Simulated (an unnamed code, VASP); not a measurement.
## One calculation of Sc5SbSe2, two programs

```xyz
8
Lattice="5.8385 0.0000 0.0000 -2.9193 5.0563 0.0000 0.0000 0.0000 6.9024" Properties=species:S:1:pos:R:3 pbc="T T T"
Sc   -1.5068    4.2408    0.0000
Sc    0.0000    1.6309    0.0000
Sc    1.5068    4.2408    0.0000
Sc    2.9193    1.6854    1.0520
Sc    2.9193    1.6854    5.8504
Sb    0.0000    0.0000    3.4512
Se    0.0000    0.0000    0.0000
Se    0.0000    3.3709    0.0000
```

Alike in both runs: task relaxation of cell and atoms; functional PBE; k mesh 3 × 3 × 3; occupations gaussian, width 0.2 eV; no spin polarisation.

|  | VASP | unnamed code |
| --- | --- | --- |
| version | VASP 6.6.1 | unnamed code |
| potentials or method | VASP PAW PBE potentials, release 64 (Sc_sv, Sb, Se), cutoff 600 eV | scalar-relativistic, plane waves, PAW |
| valence electrons in the cell | 72 | 102 |

|  | VASP | unnamed code | unnamed code less VASP |
| --- | --- | --- | --- |
| gap on the k mesh at the Fermi level, each at its own relaxed structure (eV) | none | none | - |
| relaxed volume (Å³/atom) | 43.25 | 43.73 | +0.479 |
| relaxed cell length with the largest relative difference (Å) | 5.588 | 5.711 | +0.1224 |

A gap of «none» marks a metal or a gap that the smearing closes. VASP's potentials hold 72 valence electrons a cell and the unnamed code's 102, so a difference there can come from the potentials and not from the codes.

The k mesh is coarse, so the values compare programs but aren't converged. Spin-orbit coupling is off throughout. Noted on VASP's run: the volume moved by over 15 %.

Run times:

- unnamed code: 197 s of wall time on 1 thread of an Arm Neoverse V2, started by `dft run input.yaml --threads 1 --pin off --max-ram 2560MiB --backend cpu --events-out ev --progress --plain --runs-dir out`.

Each run was timed once on a shared host, so it is rough. The unnamed code's time covers its whole relaxation, of 15 steps. The unnamed code was a development build.
